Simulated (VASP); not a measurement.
Write the native input for VASP 6.6.1 that does the following.

```yaml
Task: single point
Functional: PBEsol
Potentials_or_basis: VASP PAW PBE potentials, release 64 (K_sv, Ag, Zn, F)
Cutoff: 520 eV
k_mesh: 1 × 1 × 1, shifted
Occupations: fermi-dirac, width 0.05 eV
Spin: collinear spin
Dipole_correction: no
Further_INCAR_settings: LREAL = Auto; ALGO = Normal; EDIFF = 1e-06; NBANDS = 204; ISYM = 0
```

The structure of K8Zn8AgF24 (a cell with a defect) lies in POSCAR:

```
K8Zn8AgF24
1.0
    8.1045260000      0.0000000000      0.0000000000
    0.0000000000      8.1045260000      0.0000000000
    0.0000000000      0.0000000000      8.1045260000
K Ag Zn F
8 1 8 24
Direct
    0.9857570000      0.0133390000      0.0308850000
    0.9938480000      0.9920450000      0.4863550000
    0.9911590000      0.5120440000      0.0050810000
    0.0099340000      0.5153480000      0.4914650000
    0.5112570000      0.9899640000      0.9943430000
    0.5237930000      0.9691220000      0.4766100000
    0.4999560000      0.4928660000      0.9898710000
    0.5197520000      0.5897710000      0.4771360000
    0.2700720000      0.2597210000      0.2902840000
    0.2126120000      0.2159600000      0.7892160000
    0.2526720000      0.7582010000      0.2292830000
    0.2526390000      0.7519060000      0.7503350000
    0.7474200000      0.2604010000      0.2463580000
    0.7509460000      0.2547960000      0.7472270000
    0.7588600000      0.7562040000      0.2361680000
    0.7600620000      0.7540540000      0.7458410000
    0.4132230000      0.2965150000      0.5535020000
    0.2057910000      0.2909410000      0.0053130000
    0.2612630000      0.1046600000      0.5783770000
    0.2580140000      0.6901210000      0.9855130000
    0.2541870000      0.7735380000      0.5088200000
    0.7917600000      0.2616850000      0.9876620000
    0.6773070000      0.2614410000      0.5026880000
    0.7589570000      0.7576610000      0.9898640000
    0.7708140000      0.7597010000      0.4939070000
    0.9759410000      0.2566380000      0.2963330000
    0.9906950000      0.2663010000      0.7023980000
    0.0016450000      0.7525200000      0.2387340000
    0.0053980000      0.7250530000      0.7448080000
    0.5272460000      0.2409610000      0.1752480000
    0.4989810000      0.2303970000      0.7787020000
    0.5112590000      0.7661050000      0.2273060000
    0.5064070000      0.7698660000      0.7422250000
    0.2494650000      0.9880070000      0.2178480000
    0.2273170000      0.9778990000      0.8502580000
    0.2624990000      0.5338490000      0.2811680000
    0.2846310000      0.4713020000      0.7005250000
    0.7551000000      0.0018220000      0.2526520000
    0.7666650000      0.0038920000      0.7393480000
    0.7454570000      0.5122940000      0.2477790000
    0.7294870000      0.5055890000      0.7381860000
```

One way to write it, as run:

INCAR

```
PREC = Accurate ; ENCUT = 520
EDIFF = 1E-6 ; ISMEAR = -1
SIGMA = 0.05 ; LREAL = Auto
LASPH = T ; NELM = 200
ALGO = Normal ; ISIF = 2
LWAVE = F ; LCHARG = F
ISPIN = 2 ; MAGMOM = 0 0 0 0 0 0.083 0 0.083 0.083 0 0 0 0 0 0 0 0.083 0.083 0.083 0 0 0 0.083 0 0 0.083 0 0 0 0.083 0.083 0 0 0.083 0 0.083 0 0 0 0 0
LORBIT = 11 ; LMAXMIX = 4
GGA = PS ; ISYM = 0
NBANDS = 204 ; GGA_COMPAT = F
```

KPOINTS

```
Automatic mesh
0
Gamma
  1 1 1
  0.25 0.25 0.25
```

Potentials or basis: VASP PAW PBE potentials, release 64 (K_sv, Ag, Zn, F).

Command:

```bash
$ cat potpaw_PBE.64/K_sv/POTCAR potpaw_PBE.64/Ag/POTCAR potpaw_PBE.64/Zn/POTCAR potpaw_PBE.64/F/POTCAR > POTCAR
$ mpirun -np 1 vasp_std > vasp.out
```

It gave:

```yaml
Pressure: 5.7 GPa
Largest_force: 0.142 eV/Å
Band_gap_on_the_k_mesh: 0.41 eV
Net_moment: 0.97 μB per cell
Site_moments: K +0.00, +0.01, +0.02 (each value once); Ag +0.17; Zn +0.01, +0.00, +0.22 (each value once); F +0.00, +0.05, +0.03, +0.01 (each value once) μB
Valence_electrons_inside_the_program's_atomic_spheres: K 7.58, 7.57, 7.56, 7.59, 7.62 (each value once); Ag 9.81; Zn 10.77, 10.78, 10.67, 10.75, 10.69, 10.76, 10.70, 10.79; F 6.08, 6.09, 6.06, 6.10, 6.05 (each value once)
```

Caveat: the PAW data sets were made with another functional, which shifts forces and pressure a little.

Wall time 62 min on 1 thread of Intel Xeon 8259CL, with other jobs on the host, peak memory 1 GiB.
